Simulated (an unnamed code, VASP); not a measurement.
## Two plane-wave programs on Zr2TiC3

```
Zr Ti C
1.0
    -3.26056    3.26138   -0.00022
     3.26083    3.26165   -0.00010
     1.63014   -1.63036   -6.87715
Zr Ti C
4 2 6
Direct
  0.16349 0.99999 0.32699
  0.66344 0.50000 0.32695
  0.83652 0.00000 0.67302
  0.33651 0.50001 0.67303
  0.50014 0.00006 0.00000
  0.99989 0.50002 0.00000
  0.33881 0.00001 0.67755
  0.83881 0.50004 0.67757
  0.66122 0.99999 0.32245
  0.16123 0.49999 0.32246
  0.99984 0.99994 0.99999
  0.50011 0.49995 0.99999
```

Change from the starting cell: cell x2, atoms moved at random (sigma 0.15 Å) and cell strained at random (1.5 %), then relaxed without symmetry.

Alike in both runs: functional PBE; k mesh 6 × 6 × 6; occupations gaussian, width 0.2 eV; no spin polarisation.

The unnamed code relaxed the structure, and its values are those at the end. VASP's run is a single point on that final structure, the one shown.

|  | VASP | unnamed code |
| --- | --- | --- |
| version | VASP 6.6.1 | unnamed code |
| potentials or method | VASP PAW PBE potentials, release 64 (Zr_sv, Ti_sv, C) | scalar-relativistic, plane waves, PAW |
| plane-wave cutoff (eV) | 520 | 420 |
| valence electrons in the cell | 96 | 96 |

VASP gave:

| Item | Value |
| --- | --- |
| gap on the k mesh at the Fermi level (eV) | none |
| pressure (GPa) | 0.3 |
| rms of the force components (eV/Å) | 0.004 |

Q: Which values does the unnamed code return?

A: gap on the k mesh at the Fermi level (eV): none; pressure (GPa): 0.0; rms of the force components (eV/Å): 0.003.

A gap of «none» marks a metal or a gap that the smearing closes.

Cost of the runs:

- unnamed code: 150 s of wall time on 4 threads of an Arm Neoverse V2, started by `dft run input.yaml --threads 4 --pin off --max-ram 8192MiB --backend cpu --events-out ev --progress --plain --runs-dir out`.

Each run was timed once on a shared host, so it is rough. The unnamed code's time covers its whole relaxation, of 6 steps. The unnamed code was a development build.
